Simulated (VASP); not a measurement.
Set up this calculation in VASP 6.6.1, as the native input.

| Property | Result |
| --- | --- |
| Task | single point |
| Functional | PBEsol |
| Potentials or basis | VASP PAW PBE potentials, release 64 (Ta_pv, N) |
| Cutoff | 600 eV |
| k mesh | 6 × 6 × 2 |
| Occupations | gaussian, width 0.1 eV |
| Spin | no spin polarisation |
| Dipole correction | no |
| Further INCAR settings | ALGO = Normal; EDIFF = 1e-06; NBANDS = 72 |

The structure of Ta3N5 lies in POSCAR:

```
Ta3N5
1.0
    1.9405724600     -5.1385182000      0.0000000000
    1.9405724600      5.1385182000      0.0000000000
    0.0000000000      0.0000000000     10.3094477900
Ta N
6 10
Direct
    0.1970116800      0.8029883200      0.2500000000
    0.8667314000      0.1332686000      0.4399350600
    0.1332686000      0.8667314000      0.5600649400
    0.1332686000      0.8667314000      0.9399350600
    0.8029883200      0.1970116800      0.7500000000
    0.8667314000      0.1332686000      0.0600649400
    0.0471147300      0.9528852700      0.3811550300
    0.6919051700      0.3080948300      0.5740857100
    0.3080948300      0.6919051700      0.4259142900
    0.6919051700      0.3080948300      0.9259142900
    0.2367819300      0.7632180700      0.7500000000
    0.3080948300      0.6919051700      0.0740857100
    0.0471147300      0.9528852700      0.1188449700
    0.9528852700      0.0471147300      0.8811550300
    0.7632180700      0.2367819300      0.2500000000
    0.9528852700      0.0471147300      0.6188449700
```

The input as run:

INCAR

```
SYSTEM = Ta3N5
PREC     = Accurate       ! precision mode
ENCUT    = 600            ! plane-wave cutoff, eV
EDIFF    = 1E-6           ! SCF threshold, eV
ISMEAR   = 0              ! smearing method
SIGMA    = 0.1            ! smearing width, eV
LREAL    = .FALSE.        ! projectors in reciprocal space
LASPH    = .TRUE.         ! aspherical terms in the spheres
NELM     = 120            ! most SCF steps
ALGO     = Normal         ! electronic algorithm
ISIF     = 2              ! what is computed and relaxed
LWAVE    = .FALSE.        ! write WAVECAR
LCHARG   = .FALSE.        ! write CHGCAR
GGA      = PS             ! functional
NBANDS   = 72             ! bands
GGA_COMPAT= .FALSE.
```

KPOINTS

```
regular mesh
0
G
  6 6 2
  0 0 0
```

Potentials or basis: VASP PAW PBE potentials, release 64 (Ta_pv, N).

Command:

```bash
$ cat potpaw_PBE.64/Ta_pv/POTCAR potpaw_PBE.64/N/POTCAR > POTCAR
$ mpirun -np 1 vasp_std > vasp.out
```

It gave:

| Property | Result |
| --- | --- |
| Pressure | -2.6 GPa |
| Largest force | 0.181 eV/Å |
| Band gap on the k mesh | 1.19 eV (least direct gap 1.41 eV) |

Caveat: the PAW data sets were made with another functional, which shifts forces and pressure a little; spin-orbit coupling is left out, which moves the levels of the heavy elements.

It took 18 min on 1 thread of Oxide Virtual Turin-like Processor, on a shared host, peak memory 0.61 GiB.
